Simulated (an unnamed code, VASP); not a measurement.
# One calculation of HfGe, two programs

Contents of INCAR:

```
SYSTEM = HfGe
ALGO = Normal ; EDIFF = 1E-6
ENCUT = 500 ; GGA = PS
GGA_COMPAT = .FALSE. ; ISIF = 2
ISMEAR = -1 ; LASPH = .TRUE.
LCHARG = .FALSE. ; LREAL = .FALSE.
LWAVE = .FALSE. ; NBANDS = 19
NELM = 120 ; PREC = Accurate
SIGMA = 0.05
```

The input KPOINTS:

```
k-points
0
G
  13 13 13
  0 0 0
```

File POSCAR:

```
HfGe
1.0
    3.2516851049      0.0000000000      0.0000000000
    0.0000000000      3.2516851049      0.0000000000
    0.0000000000      0.0000000000      3.2516851049
Hf Ge
1 1
Direct
    0.0000000000      0.0000000000      0.0000000000
    0.5000000000      0.5000000000      0.5000000000
```

Input for the unnamed code:

```yaml
crystal:
  lattice:
    - [3.2516851049, 0.0, 0.0]
    - [0.0, 3.2516851049, 0.0]
    - [0.0, 0.0, 3.2516851049]
  atoms:
    - { symbol: Hf, position: [0.0, 0.0, 0.0] }
    - { symbol: Ge, position: [0.5, 0.5, 0.5] }
kpoints:
  mp_grid: { grid: [13, 13, 13] }
scf:
  occupations: { method: fermi_dirac, width: 0.05 }
hamiltonian:
  xc: pbesol
  pseudopotentials: { kind: all_electron, lapw: { basis_error: 0.001 } }
output:
  forces: true
  stress: true
  eigenvalues: true
  populations: true
```

Change from the starting cell: volume scaled by 0.95, LAPW.

Alike in both runs: task single point; functional PBEsol; k mesh 13 × 13 × 13; occupations fermi-dirac, width 0.05 eV; no spin polarisation.

```csv
,VASP,unnamed code
version,VASP 6.6.1,unnamed code
potentials or method,"VASP PAW PBE potentials, release 64 (Hf_pv, Ge_d), cutoff 500 eV","all-electron LAPW, scalar-relativistic"
```

The unnamed code gave:

| Property | Result |
| --- | --- |
| pressure (GPa) | 7.3 |

Which values does VASP return?

Pressure (GPa): 7.0.

VASP's potentials were made for PBE, not for PBEsol. The unnamed code ran all-electron here, and VASP with PAW potentials.

Neither program's run includes spin-orbit coupling.

Cost of the runs:

- unnamed code: 32 s of wall time on 1 thread of an Arm Neoverse V1, started by `dft run input.yaml --threads 1 --pin off --max-ram 2048MiB --backend cpu --events-out ev --progress --plain --runs-dir out`.

Each run was timed once on a shared host, so it is rough. A run may also have computed things that aren't shown. The unnamed code was a development build.
